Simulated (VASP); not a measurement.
# Be3Rh4 (Pm-3m) in VASP: a series of runs

Runs on Be3Rh4. Level: PBE. Tasks: single point, relaxation of cell and atoms.

Everything below comes from runs of VASP 6.6.1. Logs are shortened: lines on timing, memory, paths and dates and some standing lists are left out, and cuts for length are marked.

## (1) The cell of the first run

The structure is cubic, space group Pm-3m (No. 221). Conventional cell: a = 3.948 Å, b = 3.948 Å, c = 3.948 Å, α = 90.00°, β = 90.00°, γ = 90.00°. Within 2.6 Å of Be (site symmetry 4/mmm) lie 6 Rh at 1.97 Å. Within 2.6 Å of Rh (site symmetry m-3m) lie 6 Be at 1.97 Å. Rh (site symmetry 4/mmm) has 4 Be at 1.97 Å within 2.6 Å.

The cell was generated, and may not be a known phase.

## (2) Single point, PBE

Input file INCAR:

```
SYSTEM = Be3Rh4
ALGO = Normal
EDIFF = 1E-6
ENCUT = 520
GGA = PE
ISIF = 2
ISMEAR = 0
LASPH = .TRUE.
LCHARG = .FALSE.
LREAL = .FALSE.
LWAVE = .FALSE.
NBANDS = 42
NELM = 100
PREC = Accurate
SIGMA = 0.1
```

Input file KPOINTS:

```
k-points
0
G
  4 4 4
  0 0 0
```

Input file POSCAR:

```
Be3Rh4
1.0
    3.9475538300      0.0000000000      0.0000000000
    0.0000000000      3.9475538300      0.0000000000
    0.0000000000      0.0000000000      3.9475538300
Be Rh
3 4
Direct
    0.5000000000      0.5000000000      0.0000000000
    0.0000000000      0.5000000000      0.5000000000
    0.5000000000      0.0000000000      0.5000000000
    0.5000000000      0.5000000000      0.5000000000
    0.5000000000      0.0000000000      0.0000000000
    0.0000000000      0.5000000000      0.0000000000
    0.0000000000      0.0000000000      0.5000000000
```

Potentials or basis: VASP PAW PBE potentials, release 64 (Be, Rh_pv).

Launch:

```bash
$ cat potpaw_PBE.64/Be/POTCAR potpaw_PBE.64/Rh_pv/POTCAR > POTCAR
$ mpirun -np 1 vasp_std > vasp.out
```

OUTCAR:

```text
SYSTEM = Be3Rh4
   EDIFF = 1E-6
   ENCUT = 520
   GGA = PE
   ISIF = 2
   ISMEAR = 0
   LASPH = .TRUE.
   LREAL = .FALSE.
   NELM = 100
   PREC = Accurate

 ion  position               nearest neighbor table
   1  0.500  0.500  0.000-   4 1.97   5 1.97   6 1.97   4 1.97   5 1.97   6 1.97
   2  0.000  0.500  0.500-   4 1.97   6 1.97   7 1.97   6 1.97   7 1.97   4 1.97
   3  0.500  0.000  0.500-   4 1.97   5 1.97   7 1.97   5 1.97   4 1.97   7 1.97
   4  0.500  0.500  0.500-   1 1.97   2 1.97   3 1.97   1 1.97   3 1.97   2 1.97   5 2.79   5 2.79
                             6 2.79   6 2.79   5 2.79   7 2.79   5 2.79   7 2.79   6 2.79   7 2.79
   5  0.500  0.000  0.000-   1 1.97   3 1.97   3 1.97   1 1.97   7 2.79   4 2.79   4 2.79   7 2.79
                             6 2.79   4 2.79   6 2.79   4 2.79   6 2.79   7 2.79   7 2.79   6 2.79
   6  0.000  0.500  0.000-   1 1.97   2 1.97   2 1.97   1 1.97   7 2.79   4 2.79   4 2.79   7 2.79
                             5 2.79   7 2.79   7 2.79   5 2.79   4 2.79   5 2.79   4 2.79   5 2.79
   7  0.000  0.000  0.500-   2 1.97   3 1.97   2 1.97   3 1.97   6 2.79   5 2.79   6 2.79   4 2.79
                             4 2.79   6 2.79   6 2.79   5 2.79   4 2.79   5 2.79   5 2.79   4 2.79

  LATTYP: Found a simple cubic cell.
 ALAT       =     3.9475538300

  Lattice vectors:

 A1 = (   3.9475538300,   0.0000000000,   0.0000000000)
 A2 = (   0.0000000000,   3.9475538300,   0.0000000000)
 A3 = (   0.0000000000,   0.0000000000,   3.9475538300)

Analysis of symmetry for initial positions (statically):
=====================================================================
 Subroutine PRICEL returns:
 Original cell was already a primitive cell.

 Routine SETGRP: Setting up the symmetry group for a
 simple cubic supercell.

 Subroutine GETGRP returns: Found 48 space group operations
 (whereof 48 operations were pure point group operations)
 out of a pool of 48 trial point group operations.

The static configuration has the point symmetry O_h .

Analysis of symmetry for dynamics (positions and initial velocities):
=====================================================================
 Subroutine PRICEL returns:
 Original cell was already a primitive cell.

 Routine SETGRP: Setting up the symmetry group for a
 simple cubic supercell.

 Subroutine GETGRP returns: Found 48 space group operations
 (whereof 48 operations were pure point group operations)
 out of a pool of 48 trial point group operations.

The dynamic configuration has the point symmetry O_h .

 Subroutine INISYM returns: Found 48 space group operations
 (whereof 48 operations are pure point group operations),
 and found     1 'primitive' translations

----------------------------------------------------------------------------------------

                                     Primitive cell

  volume of cell :      61.5154

  direct lattice vectors                    reciprocal lattice vectors
     3.947553830  0.000000000  0.000000000     0.253321435  0.000000000  0.000000000
     0.000000000  3.947553830  0.000000000     0.000000000  0.253321435  0.000000000
     0.000000000  0.000000000  3.947553830     0.000000000  0.000000000  0.253321435

  length of vectors
     3.947553830  3.947553830  3.947553830     0.253321435  0.253321435  0.253321435

  position of ions in fractional coordinates (direct lattice)
     0.500000000  0.500000000  0.000000000
     0.000000000  0.500000000  0.500000000
     0.500000000  0.000000000  0.500000000
     0.500000000  0.500000000  0.500000000
     0.500000000  0.000000000  0.000000000
     0.000000000  0.500000000  0.000000000
     0.000000000  0.000000000  0.500000000

  ion indices of the primitive-cell ions
   primitive index   ion index
                 1           1
                 2           2
                 3           3
                 4           4
                 5           5
                 6           6
                 7           7

----------------------------------------------------------------------------------------

 KPOINTS: k-points

Automatic generation of k-mesh.
 Grid dimensions read from file:
 generate k-points for:    4    4    4

 Generating k-lattice:

  Cartesian coordinates                     Fractional coordinates (reciprocal lattice)
     0.063330359  0.000000000  0.000000000     0.250000000  0.000000000  0.000000000
     0.000000000  0.063330359  0.000000000     0.000000000  0.250000000  0.000000000
     0.000000000  0.000000000  0.063330359     0.000000000  0.000000000  0.250000000

  Length of vectors
     0.063330359  0.063330359  0.063330359

  Shift w.r.t. Gamma in fractional coordinates (k-lattice)
     0.000000000  0.000000000  0.000000000

 Subroutine IBZKPT returns following result:
 ===========================================

 Found     10 irreducible k-points:

 Following reciprocal coordinates:
            Coordinates               Weight
  0.000000  0.000000  0.000000      1.000000
  0.250000  0.000000  0.000000      6.000000
  0.500000  0.000000  0.000000      3.000000
  0.250000  0.250000  0.000000     12.000000
  0.500000  0.250000  0.000000     12.000000
  0.500000  0.500000  0.000000      3.000000
  0.250000  0.250000  0.250000      8.000000
  0.500000  0.250000  0.250000     12.000000
  0.500000  0.500000  0.250000      6.000000
  0.500000  0.500000  0.500000      1.000000
   k-points           NKPTS =     10   k-points in BZ     NKDIM =     10   number of bands    NBANDS=     42
   number of dos      NEDOS =    301   number of ions     NIONS =      7
   total plane-waves  NPLWV =  27000
   dimension x,y,z NGX =    30 NGY =   30 NGZ =   30
   dimension x,y,z NGXF=    60 NGYF=   60 NGZF=   60
   ions per type =               3   4
   NGX,Y,Z   is equivalent  to a cutoff of  12.63, 12.63, 12.63 a.u.
   NGXF,Y,Z  is equivalent  to a cutoff of  25.27, 25.27, 25.27 a.u.
 SYSTEM =  Be3Rh4
   PREC   = accura    normal or accurate (medium, high low for compatibility)
   ISTART =      0    job   : 0-new  1-cont  2-samecut
   ICHARG =      2    charge: 1-file 2-atom 10-const
   ISPIN  =      1    spin polarized calculation?
   LNONCOLLINEAR =      F non collinear calculations
   LSORBIT =      F    spin-orbit coupling
   LASPH  =      T    aspherical Exc in radial PAW
   ENCUT  =  520.0 eV  38.22 Ry    6.18 a.u.   7.34  7.34  7.34*2*pi/ulx,y,z
   NELM   =    100;   NELMIN=  2; NELMDL= -5     # of ELM steps
   EDIFF  = 0.1E-05   stopping-criterion for ELM
   LREAL  =      F    real-space projection
   EDIFFG = 0.1E-04   stopping-criterion for IOM
   NSW    =      0    number of steps for IOM
   IBRION =     -1    ionic relax: 0-MD 1-quasi-New 2-CG
   NFREE  =      0    steps in history (QN), initial steepest desc. (CG)
   ISIF   =      2    stress and relaxation
   ISYM   =      2    0-nonsym 1-usesym 2-fastsym
   POTIM  = 0.5000    time-step for ionic-motion
   TEBEG  =    0.0;   TEEND  =   0.0 temperature during run
   PSTRESS=    0.0 pullay stress
   NELECT =      66.0000    total number of electrons
   NUPDOWN=      -1.0000    fix difference up-down
   EMIN   =  10.00;   EMAX   =-10.00  energy-range for DOS
   EFERMI =   0.00;   METHOD = LEGACY
   ISMEAR =     0;   SIGMA  =   0.10  broadening in eV -4-tet -1-fermi 0-gaus
   EFERMI_NEDOS =   21; number of points for ismear=-14 and -15
   IALGO  =     38    algorithm
   IMIX   =      4    mixing-type and parameters
     AMIX     =   0.40;   BMIX     =  1.00
     AMIX_MAG =   1.60;   BMIX_MAG =  1.00
  volume/ion in A,a.u.               =       8.79        59.30
  Fermi-wavevector in a.u.,A,eV,Ry     =   1.675951  3.167089 38.216221  2.808813
  Thomas-Fermi vector in A             =   2.760480
   LORBIT       =      0    0 simple, 1 ext, 2 COOP (PROOUT), +10 PAW based schemes
   GGA     = PE    functional components
   LHFCALC =     F    Hartree Fock is set to
   AEXX    =    0.0000 exact exchange contribution
   IVDW    =     0    specifies the selected vdW correction
   LEPSILON=     F    determine dielectric tensor
   LRPA    =     F    only Hartree local field effects (RPA)
 non-spin polarized calculation
 Gauss-broadening in eV      SIGMA  =   0.10
  energy-cutoff  :      520.00
  volume of cell :       61.52
 maximum number of plane-waves:      1671
 NGX is ok and might be reduce to    30

 number of electron      65.9999946 magnetization

 Free energy of the ion-electron system (eV)
  ---------------------------------------------------
  ext. energy  EPLUGINS =         0.00000000
  ---------------------------------------------------
  free energy    TOTEN  =       -33.93196791 eV

  energy without entropy =      -33.91829275  energy(sigma->0) =      -33.92513033

 E-fermi :  13.7261     XC(G=0): -14.3108

 val. band max:       13.5976074598   @ k =   0.2500   0.2500   0.0000
 cond. band min:      13.7910686601   @ k =   0.0000   0.0000   0.0000
 fundamental gap:      0.1934612003
 Fermi energy:        13.7261117172

 k-point     1 :       0.0000    0.0000    0.0000
  band No.  band energies     occupation
      1     -33.4145      2.00000
      2     -33.4145      2.00000
      3     -33.4145      2.00000
      4     -32.8896      2.00000
      5     -32.8896      2.00000
      6     -32.8896      2.00000
[... 34 lines left out ...]
     41      19.5963      0.00000
     42      19.5963      0.00000

 k-point     2 :       0.2500    0.0000    0.0000
  band No.  band energies     occupation
      1     -33.3913      2.00000
      2     -33.3913      2.00000
      3     -33.3680      2.00000
      4     -32.9058      2.00000
      5     -32.9058      2.00000
      6     -32.9033      2.00000
[... 34 lines left out ...]
     41      20.4615      0.00000
     42      20.4615      0.00000

 k-point     3 :       0.5000    0.0000    0.0000
  band No.  band energies     occupation
      1     -33.3656      2.00000
      2     -33.3656      2.00000
      3     -33.3148      2.00000
      4     -32.9308      2.00000
      5     -32.9308      2.00000
      6     -32.9225      2.00000
[... 267 lines left out ...]
      4     -32.9721      2.00000
      5     -32.9097      2.00000
      6     -32.9097      2.00000
[... 34 lines left out ...]
     41      25.6692      0.00000
     42      25.9160      0.00000

 k-point    10 :       0.5000    0.5000    0.5000
  band No.  band energies     occupation
      1     -33.4475      2.00000
      2     -33.4475      2.00000
      3     -33.4475      2.00000
      4     -32.9121      2.00000
      5     -32.9121      2.00000
      6     -32.9121      2.00000
[... 34 lines left out ...]
     41      26.9436      0.00000
     42      27.0962      0.00000

------------------------ aborting loop because EDIFF is reached ----------------------------------------

  FORCE on cell =-STRESS in cart. coord.  units (eV):
  Direction    XX          YY          ZZ          XY          YZ          ZX
  --------------------------------------------------------------------------------------
  -------------------------------------------------------------------------------------
  Total       44.2305116     44.2305116     44.2305116     -0.0000000     -0.0000000      0.0000000
  in kB     1151.9890794   1151.9890794   1151.9890794     -0.0000000     -0.0000000      0.0000000
  external PRESSURE =    1151.9890794 kB  Pullay stress =       0.0000000 kB

 VOLUME and BASIS-vectors are now :
 -----------------------------------------------------------------------------
  energy-cutoff  :      520.00
  volume of cell :       61.52
      direct lattice vectors                 reciprocal lattice vectors
     3.947553830  0.000000000  0.000000000     0.253321435  0.000000000  0.000000000
     0.000000000  3.947553830  0.000000000     0.000000000  0.253321435  0.000000000
     0.000000000  0.000000000  3.947553830     0.000000000  0.000000000  0.253321435

 POSITION                                       TOTAL-FORCE (eV/Angst)
 -----------------------------------------------------------------------------------
      1.97378      1.97378      0.00000         0.000000      0.000000      0.000000
      0.00000      1.97378      1.97378         0.000000      0.000000      0.000000
      1.97378      0.00000      1.97378         0.000000      0.000000      0.000000
      1.97378      1.97378      1.97378         0.000000      0.000000      0.000000
      1.97378      0.00000      0.00000         0.000000      0.000000      0.000000
      0.00000      1.97378      0.00000         0.000000      0.000000      0.000000
      0.00000      0.00000      1.97378         0.000000      0.000000      0.000000
 -----------------------------------------------------------------------------------
    total drift:                                0.000000     -0.000000      0.000000

  FREE ENERGIE OF THE ION-ELECTRON SYSTEM (eV)
  ---------------------------------------------------
  free  energy   TOTEN  =       -33.9319679069 eV

  energy  without entropy=      -33.9182927518  energy(sigma->0) =      -33.92513033
```

It took 40 s on 1 thread of Intel Xeon Platinum 8488C (Sapphire Rapids), shared host; peak memory 0.17 GiB.

Results:

```
Free energy            : -33.9320 eV
Pressure               : 115.2 GPa
Band gap on the k mesh : zero (bands 33 and 34 overlap by 1.05 eV)
```

Caveat: the k points lie up to 0.40 Å⁻¹ apart, too coarse for converged energies and pressures of a metal.

## (3) Single point, PBE

This run uses another cell than the first one, of 12.22 Å³/atom.

Input file INCAR:

```
PREC = Accurate
ENCUT = 600
EDIFF = 1E-6
ISMEAR = 0
SIGMA = 0.1
LREAL = False
LASPH = True
NELM = 120
ALGO = Normal
ISIF = 2
LWAVE = False
LCHARG = False
GGA = PE
NBANDS = 42
GGA_COMPAT = False
```

Input file KPOINTS:

```
regular mesh
0
Gamma
  4 4 4
```

Edit POSCAR of step 2 so:

```diff
@@ -2,5 +2,5 @@
 1.0
-    3.9475538300      0.0000000000      0.0000000000
-    0.0000000000      3.9475538300      0.0000000000
-    0.0000000000      0.0000000000      3.9475538300
+    4.4062137233      0.0000000000      0.0000000000
+    0.0000000000      4.4062137233      0.0000000000
+    0.0000000000      0.0000000000      4.4062137233
 Be Rh
```

Potentials or basis: VASP PAW PBE potentials, release 64 (Be, Rh_pv).

Launch:

```bash
$ cat potpaw_PBE.64/Be/POTCAR potpaw_PBE.64/Rh_pv/POTCAR > POTCAR
$ mpirun -np 1 vasp_std > vasp.out
```

Wall time 50 s (1 thread of Intel Xeon 8481C, shared host); peak memory 0.21 GiB.

It converged, with:

- Free energy: -40.3683 eV
- Pressure: 0.3 GPa
- Band gap on the k mesh: zero (bands 33 and 34 overlap by 0.51 eV)

Levels at points of the mesh, in eV from the Fermi level:
```csv
k point,band 30,band 31,band 32,band 33,band 34,band 35
"(0.00, 0.00, 0.00)",-0.21,0.01,0.01,0.01,0.39,0.39
"(0.50, 0.00, 0.00)",-1.19,-0.76,-0.59,0.02,0.39,2.76
"(0.50, 0.50, 0.00)",-0.93,-0.93,-0.75,0.37,0.58,0.98
"(0.50, 0.50, 0.50)",-0.17,-0.17,-0.17,-0.11,-0.11,-0.11
```

## (4) Relaxation of cell and atoms, PBE

Input file INCAR:

```
PREC     = Accurate       # precision mode
ENCUT    = 600            # plane-wave cutoff, eV
EDIFF    = 1E-7           # SCF threshold, eV
ISMEAR   = 0              # smearing method
SIGMA    = 0.1            # smearing width, eV
LREAL    = False          # projectors in reciprocal space
LASPH    = True           # aspherical terms in the spheres
NELM     = 120            # most SCF steps
ALGO     = Normal         # electronic algorithm
ISIF     = 3              # what is computed and relaxed
LWAVE    = False          # write WAVECAR
LCHARG   = False          # write CHGCAR
GGA      = PE             # functional
IBRION   = 2              # ionic algorithm
NSW      = 90             # ionic steps
EDIFFG   = -0.04          # ionic threshold
GGA_COMPAT= False        
NELMIN   = 4
```

Input file KPOINTS:

```
Automatic mesh
0
Gamma
  4 4 4
```

Edit POSCAR of step 3 so:

```diff
@@ -2,5 +2,5 @@
 1.0
-    4.4062137233      0.0000000000      0.0000000000
-    0.0000000000      4.4062137233      0.0000000000
-    0.0000000000      0.0000000000      4.4062137233
+    3.9475538300      0.0000000000      0.0000000000
+    0.0000000000      3.9475538300      0.0000000000
+    0.0000000000      0.0000000000      3.9475538300
 Be Rh
```

Launch:

```bash
$ cat potpaw_PBE.64/Be/POTCAR potpaw_PBE.64/Rh_pv/POTCAR > POTCAR
$ mpirun -np 1 vasp_std > vasp.out
```

Run time: 2.1 min. Hardware: 1 thread of Intel Xeon 8481C, shared host; peak memory 0.19 GiB.

It converged, with:

- Free energy: -40.3510 eV
- Relaxed volume: 12.24 Å³/atom
- Relaxed cell: a = 4.409 Å, b = 4.409 Å, c = 4.409 Å, α = 90.00°, β = 90.00°, γ = 90.00°
- Space group after relaxing (to 0.1 Å): Pm-3m (No. 221)
- Energy gained by relaxing: 916.8 meV/atom
- Ionic steps: 5
- Pressure after relaxing: 0.1 GPa
- Band gap on the k mesh: zero (bands 33 and 34 overlap by 0.51 eV)

Step by step:
| step | energy change (eV) | largest force (eV/Å) | pressure (GPa) | volume (Å³) |
| --- | --- | --- | --- | --- |
| 1 | 0.0000 | 0.0000 | 115.08 | 61.52 |
| 2 | 0.1742 | 0.0000 | -27.06 | 136.56 |
| 3 | -6.3757 | 0.0000 | -4.74 | 88.47 |
| 4 | -6.4113 | 0.0000 | -1.94 | 86.79 |
| 5 | -6.4177 | 0.0000 | 0.09 | 85.70 |

Final structure:
```xyz
7
Lattice="4.4089 0.0000 0.0000 0.0000 4.4089 0.0000 0.0000 0.0000 4.4089" Properties=species:S:1:pos:R:3 pbc="T T T"
Be    2.2045    2.2045    0.0000
Be    0.0000    2.2045    2.2045
Be    2.2045    0.0000    2.2045
Rh    2.2045    2.2045    2.2045
Rh    2.2045    0.0000    0.0000
Rh    0.0000    2.2045    0.0000
Rh    0.0000    0.0000    2.2045
```

Levels at points of the mesh, in eV from the Fermi level:
```
           k point  band 28  band 29  band 30  band 31  band 32  band 33  band 34  band 35  band 36  band 37
(0.00, 0.00, 0.00)    -0.68    -0.21    -0.21     0.01     0.01     0.01     0.38     0.38     0.38     3.82
(0.50, 0.00, 0.00)    -1.24    -1.19    -1.19    -0.76    -0.59     0.02     0.39     2.76     2.76     3.73
(0.50, 0.50, 0.00)    -1.46    -1.08    -0.93    -0.93    -0.74     0.37     0.58     0.98     0.98     5.30
(0.50, 0.50, 0.50)    -0.40    -0.40    -0.17    -0.17    -0.17    -0.11    -0.11    -0.11     0.84     2.45
```

Caveat: the k points lie up to 0.36 Å⁻¹ apart in the final cell, too coarse for converged energies and pressures of a metal; the volume moved by over 15 % at a fixed basis, so the end points are rough.

## (5) The runs side by side

```csv
task,cell,cutoff (eV),gap on the mesh (eV),pressure (GPa)
single point,"a = 3.948 Å, 7 atoms",520,none,115.2
single point,"a = 4.406 Å, 7 atoms",600,none,0.3
relaxation of cell and atoms,"relaxed from a = 3.948 Å, 7 atoms",600,none,0.1
```

Alike in all rows: level PBE; potentials or basis VASP PAW PBE potentials, release 64 (Be, Rh_pv); no spin polarisation; k mesh 4 × 4 × 4; smearing gaussian 0.1 eV.

Caveats: some runs use coarse meshes; the volume moved by over 15 % at a fixed basis, so the end points are rough (at least some runs).

Total energies depend on the potentials used, so only differences within one code and one set of settings carry meaning.

The gap in the log of VASP goes by the Fermi energy; the results here count the filled bands.